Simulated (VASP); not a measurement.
**LiSi16 (a cell with a defect): relaxation of the atoms with PBE**

LiSi16 (a cell with a defect):

```
Si Li
1.0
     0.00000    5.43000    5.43000
     5.43000    0.00000    5.43000
     5.43000    5.43000    0.00000
Si Li
16 1
Cartesian
  0.0000 0.0000 0.0000
  1.3575 1.3575 1.3575
  2.7150 2.7150 0.0000
  4.0725 4.0725 1.3575
  2.7150 0.0000 2.7150
  4.0725 1.3575 4.0725
  5.4300 2.7150 2.7150
  6.7875 4.0725 4.0725
  0.0000 2.7150 2.7150
  1.3575 4.0725 4.0725
  2.7150 5.4300 2.7150
  4.0725 6.7875 4.0725
  2.7150 2.7150 5.4300
  4.0725 4.0725 6.7875
  5.4300 5.4300 5.4300
  6.7875 6.7875 6.7875
  4.1362 6.7176 6.7531
```

```yaml
Program: VASP 6.6.1
Task: relaxation of the atoms
Functional: PBE
Potentials_or_basis: VASP PAW PBE potentials, release 64 (Si, Li_sv)
Cutoff: 520 eV
k_mesh: 2 × 2 × 2
Occupations: gaussian, width 0.02 eV
Spin: collinear spin
Starting_moments: "[0.0, 0.0, 0.0, 0.0, 0.0, 0.0, 0.0, 0.0, 0.0, 0.0, 0.0, 0.0, 0.0, 0.0, 0.0, 0.0, 1.0] μB"
Dipole_correction: no
Further_INCAR_settings: LREAL = Auto; ALGO = Normal; EDIFF = 1e-06; IBRION = 2; EDIFFG = -0.03; NSW = 80
```

```yaml
Energy_gained_by_relaxing: 9.0 meV/atom
Ionic_steps: 13
Largest_force_after_relaxing: 0.026 eV/Å
Net_moment: -0.25 μB per cell
Valence_electrons_inside_the_program's_atomic_spheres: Si 1.70, 1.69, 1.71 (each value once); Li 2.12
```

Forces on the atoms (eV/Å):
```
Si   0.005 -0.005 -0.003
Si   0.006 -0.001 -0.004
Si   0.001 -0.002  0.002
Si   0.001 -0.007 -0.003
Si   0.003  0.002 -0.002
Si   0.003 -0.003 -0.003
Si  -0.002 -0.003 -0.003
Si  -0.016  0.019  0.009
Si  -0.002 -0.007 -0.005
Si  -0.004  0.004  0.003
Si   0.006  0.002 -0.005
Si  -0.002  0.001 -0.005
Si   0.006 -0.006  0.005
Si   0.000 -0.008  0.002
Si  -0.008  0.008  0.009
Si   0.007  0.000  0.003
Li  -0.004  0.005  0.002
```

Step by step:
```tsv
step	energy change (eV)	largest force (eV/Å)	pressure (GPa)
1	0.0000	1.2872	3.76
2	-0.1349	0.2453	3.54
3	-0.1404	0.2746	3.55
4	-0.1406	0.2835	3.55
5	-0.1484	0.1702	3.54
6	-0.1484	0.1704	3.54
7	-0.1509	0.1213	3.54
8	-0.1515	0.0854	3.54
9	-0.1525	0.0463	3.53
10	-0.1529	0.0357	3.53
11	-0.1531	0.0380	3.53
12	-0.1531	0.0395	3.53
13	-0.1533	0.0262	3.53
```

Final structure:
```
CELL_PARAMETERS angstrom
0.00000 5.43000 5.43000
5.43000 0.00000 5.43000
5.43000 5.43000 0.00000
ATOMIC_POSITIONS crystal
Si 0.99707 0.00104 0.00094
Si 0.12629 0.12389 0.12328
Si 0.00161 0.99315 0.50259
Si 0.12628 0.12384 0.62653
Si 0.00179 0.50316 0.99213
Si 0.12632 0.62664 0.12347
Si 0.00176 0.50313 0.50281
Si 0.12249 0.62652 0.62540
Si 0.50069 0.00129 0.00113
Si 0.62502 0.12498 0.12500
Si 0.50069 0.00128 0.49689
Si 0.62215 0.12440 0.62672
Si 0.50070 0.49684 0.00121
Si 0.62231 0.62689 0.12396
Si 0.48945 0.50375 0.50336
Si 0.62229 0.62687 0.62681
Li 0.87262 0.37647 0.37536
```

Levels at points of the mesh, in eV from the Fermi level:
Spin up:
```csv
k point,band 30,band 31,band 32,band 33,band 34,band 35,band 36,band 37
"(0.00, 0.00, 0.00)",-1.78,-0.67,-0.66,-0.66,-0.07,-0.07,-0.07,0.04
"(0.50, 0.00, 0.00)",-1.48,-1.47,-1.39,-1.39,0.51,0.72,0.72,0.90
"(0.00, 0.50, 0.00)",-1.47,-1.47,-1.39,-1.39,0.52,0.72,0.72,0.90
"(0.00, 0.00, 0.50)",-1.48,-1.47,-1.39,-1.39,0.52,0.72,0.72,0.90
"(0.50, 0.50, 0.50)",-1.48,-1.47,-1.39,-1.39,0.52,0.72,0.72,0.90
"(0.50, 0.50, 0.00)",-2.04,-2.04,-1.96,-1.93,0.39,0.45,1.51,1.64
"(0.00, 0.50, 0.50)",-2.04,-2.04,-1.96,-1.93,0.39,0.45,1.51,1.64
"(0.50, 0.00, 0.50)",-2.04,-2.04,-1.96,-1.93,0.39,0.45,1.51,1.64
```
Spin down:
| k point | band 31 | band 32 | band 33 | band 34 | band 35 | band 36 |
| --- | --- | --- | --- | --- | --- | --- |
| (0.00, 0.00, 0.00) | -0.67 | -0.67 | -0.67 | -0.07 | -0.07 | -0.07 |
| (0.50, 0.00, 0.00) | -1.48 | -1.40 | -1.40 | 0.50 | 0.68 | 0.68 |
| (0.00, 0.50, 0.00) | -1.48 | -1.40 | -1.40 | 0.51 | 0.67 | 0.67 |
| (0.00, 0.00, 0.50) | -1.48 | -1.40 | -1.40 | 0.51 | 0.68 | 0.68 |
| (0.50, 0.50, 0.50) | -1.48 | -1.40 | -1.40 | 0.51 | 0.68 | 0.68 |
| (0.50, 0.50, 0.00) | -2.05 | -1.97 | -1.94 | 0.36 | 0.42 | 1.48 |
| (0.00, 0.50, 0.50) | -2.05 | -1.97 | -1.94 | 0.36 | 0.42 | 1.48 |
| (0.50, 0.00, 0.50) | -2.05 | -1.97 | -1.94 | 0.36 | 0.42 | 1.48 |

Wall time 14 min on 4 MPI ranks on Intel(R) Xeon(R) Platinum 8488C (Sapphire Rapids), with other jobs on the host, peak memory 0.45 GiB a rank.

Caveat: the k points lie up to 0.50 Å⁻¹ apart; the cutoff is under 1.25 times the usual one of these potentials, so pressure, stress and relaxed cells hold a basis-set (Pulay) error.
